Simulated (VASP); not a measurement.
Input of a VASP 6.6.1 run:

The input INCAR:

```
PREC = Accurate
ENCUT = 400
EDIFF = 1E-6
ISMEAR = 1
SIGMA = 0.1
LREAL = False
LASPH = True
NELM = 120
ALGO = Normal
ISIF = 2
LWAVE = False
LCHARG = False
LDIPOL = True
IDIPOL = 3
DIPOL = 0.5 0.5 0.503
GGA = PS
IVDW = 13
NBANDS = 46
GGA_COMPAT = False
NELMDL = -8
```

KPOINTS

```
regular mesh
0
Gamma
  12 12 1
```

The input POSCAR:

```
Zr4MoS2
1.0
    3.1251708047      0.0000000000      0.0000000000
   -1.5625854024      2.7064773081      0.0000000000
    0.0000000000      0.0000000000     27.6569137865
Zr S Mo
4 2 1
Direct
    0.6666666667      0.3333333333      0.2531012699
    0.3333333333      0.6666666667      0.3411691974
    0.6666666667      0.3333333333      0.4365620969
    0.3333333333      0.6666666667      0.5299302962
    0.6666666667      0.3333333333      0.5944385359
    0.6666666667      0.3333333333      0.7107903369
    0.3333333333      0.6666666667      0.6549346029
```

Potentials or basis: VASP PAW PBE potentials, release 64 (Zr_sv, S, Mo_sv).

Launch:

```bash
$ cat potpaw_PBE.64/Zr_sv/POTCAR potpaw_PBE.64/S/POTCAR potpaw_PBE.64/Mo_sv/POTCAR > POTCAR
$ mpirun -np 1 vasp_std > vasp.out
```

**Question.** Predict the band gap on the k mesh.

**Answer.** Zero (bands 37 and 38 overlap by 0.86 eV).

**Question.** Estimate the dispersion energy per atom.

**Answer.** -0.165 eV.

**Question.** Estimate the largest force.

**Answer.** 0.040 eV/Å.

Forces in eV/Å, atoms in the order of the input:
```
Zr   0.000  0.000 -0.010
Zr   0.000  0.000 -0.002
Zr   0.000  0.000  0.001
Zr   0.000  0.000 -0.026
S    0.000  0.000 -0.004
S    0.000  0.000  0.001
Mo   0.000  0.000  0.040
```

Caveat: the PAW data sets were made with another functional, which shifts forces and pressure a little.

The PBEsol+D4 single point behind this (7 atoms in its input) took 8.7 min of wall time on one MPI rank of Intel Xeon 8481C. The host was shared with other jobs.
